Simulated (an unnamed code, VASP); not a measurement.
**Two plane-wave programs on Cu**

INCAR

```
PREC     = Accurate       # precision mode
ENCUT    = 520            # plane-wave cutoff, eV
EDIFF    = 1E-6           # SCF threshold, eV
ISMEAR   = -1             # smearing method
SIGMA    = 0.1            # smearing width, eV
LREAL    = F              # projectors in reciprocal space
LASPH    = T              # aspherical terms in the spheres
NELM     = 60             # most SCF steps
ALGO     = Normal         # electronic algorithm
ISIF     = 2              # what is computed and relaxed
LWAVE    = F              # write WAVECAR
LCHARG   = T              # write CHGCAR
LELF     = T              # ELF
LVHAR    = T            
NBANDS   = 12             # bands
```

KPOINTS

```
Automatic mesh
0
Gamma
  25 25 25
```

POSCAR

```
Cu
1.0
    0.0000000000      1.7350494984      1.7350494984
    1.7350494984      0.0000000000      1.7350494984
    1.7350494984      1.7350494984      0.0000000000
Cu
1
Direct
    0.0000000000      0.0000000000      0.0000000000
```

Input for the unnamed code:

```yaml
crystal:
  lattice:
    - [0.0, 1.735049511, 1.735049511]
    - [1.735049511, 0.0, 1.735049511]
    - [1.735049511, 1.735049511, 0.0]
  atoms:
    - { symbol: Cu, position: [0.0, 0.0, 0.0] }
hamiltonian:
  xc: lda
  pseudopotentials:
    kind: paw
    paw:
      Cu: "pseudopotentials/Cu.paw"
basis:
  ecutwfc: 420
  fft_grid_basis: typed
kpoints:
  mp_grid: { grid: [25, 25, 25], shift: [0, 0, 0] }
magnetization:
  spin_polarized: false
scf:
  occupations: { method: fermi_dirac, width: 0.1 }
output:
  stress: true
```

Alike in both runs: task single point; functional LDA; k mesh 25 × 25 × 25; occupations fermi-dirac, width 0.1 eV; no spin polarisation.

|  | VASP | unnamed code |
| --- | --- | --- |
| version | VASP 6.6.1 | unnamed code |
| potentials or method | VASP PAW LDA potentials, release 64 (Cu), cutoff 520 eV | plane waves (420 eV) with PAW, scalar-relativistic |
| valence electrons in the cell | 11 | 19 |

|  | VASP | unnamed code | unnamed code less VASP |
| --- | --- | --- | --- |
| pressure (GPa) | 9.5 | 8.7 | -0.88 |

LDA's correlation is that of Perdew and Zunger in VASP and of Perdew and Wang (1992) in the unnamed code. VASP's potentials hold 11 valence electrons a cell and the unnamed code's 19, so a difference there can come from the potentials and not from the codes.
